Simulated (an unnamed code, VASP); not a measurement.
**One calculation of PbO2, two programs**

```
Pb O
1.0
     3.93019    0.00000    0.00000
     0.00000    3.93019    0.00000
     0.00000    0.00000    5.65796
Pb O
2 4
Direct
  0.00000 0.00000 0.00000
  0.50000 0.50000 0.50000
  0.00000 0.50000 0.20300
  0.00000 0.50000 0.70300
  0.50000 0.00000 0.29700
  0.50000 0.00000 0.79700
```

Alike in both runs: task relaxation of cell and atoms; functional PBE; k mesh 4 × 4 × 4; occupations gaussian, width 0.1 eV; no spin polarisation.

|  | VASP | unnamed code |
| --- | --- | --- |
| version | VASP 6.6.1 | unnamed code |
| potentials or method | VASP PAW PBE potentials, release 64 (Pb_d, O) | scalar-relativistic, plane waves, PAW |
| plane-wave cutoff (eV) | 600 | 420 |
| valence electrons in the cell | 52 | 52 |

VASP gave:

| Property | Result |
| --- | --- |
| gap on the k mesh at the Fermi level, each at its own relaxed structure (eV) | none |
| relaxed volume (Å³/atom) | 13.72 |
| relaxed length of the cell vector where the two differ most in proportion (Å) | 5.751 |

Estimate the unnamed code's values.

gap on the k mesh at the Fermi level, each at its own relaxed structure (eV): none; relaxed volume (Å³/atom): 13.72; relaxed length of the cell vector where the two differ most in proportion (Å): 5.744.

A gap of «none» marks a metal or a gap that the smearing closes.

The k mesh is coarse, so the values compare programs but aren't converged. Spin-orbit coupling is off throughout.

How long it took:

|  | VASP | unnamed code |
| --- | --- | --- |
| wall time | not given | 20 s |
| run on | 1 core | 1 thread |
| processor | Intel Xeon 6975P-C (Granite Rapids) | Intel Xeon Platinum 8375C (Ice Lake) |
| launch command | `mpirun -np 1 vasp_std > vasp.out` | `dft run input.yaml --threads 1 --pin off --max-ram 2560MiB --backend cpu --events-out ev --progress --plain --runs-dir out` |

Each run was timed once on a shared host, so it is rough. The unnamed code's time covers its whole relaxation, of 6 steps. The unnamed code was a development build. These times show the scale of the cost.
